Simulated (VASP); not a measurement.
# CoSi2: single point with PBE

Crystal: CoSi2.

```
CELL_PARAMETERS angstrom
0.00000 2.67800 2.67800
5.35600 0.00000 5.35600
2.67800 2.67800 0.00000
ATOMIC_POSITIONS crystal
Co 0.00000 0.00000 0.00000
Co 0.00000 0.50000 0.00000
Si 0.25000 0.12500 0.25000
Si 0.75000 0.37500 0.75000
Si 0.25000 0.62500 0.25000
Si 0.75000 0.87500 0.75000
```

```
Program             : VASP 6.6.1
Task                : single point
Functional          : PBE
Potentials or basis : VASP PAW PBE potentials, release 64 (Co, Si)
Cutoff              : 600 eV
k mesh              : 10 × 10 × 10
Occupations         : fermi-dirac, width 0.1 eV
Spin                : no spin polarisation
```

```yaml
Pressure: 0.4 GPa
Band_gap_on_the_k_mesh: zero (bands 17 and 18 overlap by 3.50 eV)
```

Levels at points of the mesh, in eV from the Fermi level:
```csv
k point,band 15,band 16,band 17,band 18,band 19,band 20
"(0.00, 0.00, 0.00)",-0.48,0.76,2.69,3.40,3.40,3.40
"(0.50, 0.00, 0.00)",-1.63,-1.34,-0.48,-0.48,1.57,2.69
"(0.00, 0.50, 0.00)",1.19,1.19,1.19,1.19,2.26,2.26
"(0.50, 0.50, 0.00)",-1.04,-1.04,-0.81,-0.81,1.98,1.98
```

Run time: 6.2 min on 1 thread of Oxide Virtual Turin-like Processor, on a shared host, peak memory 0.35 GiB.

Spin polarisation is off, so any magnetic state and its effect on volume and gap are missing.
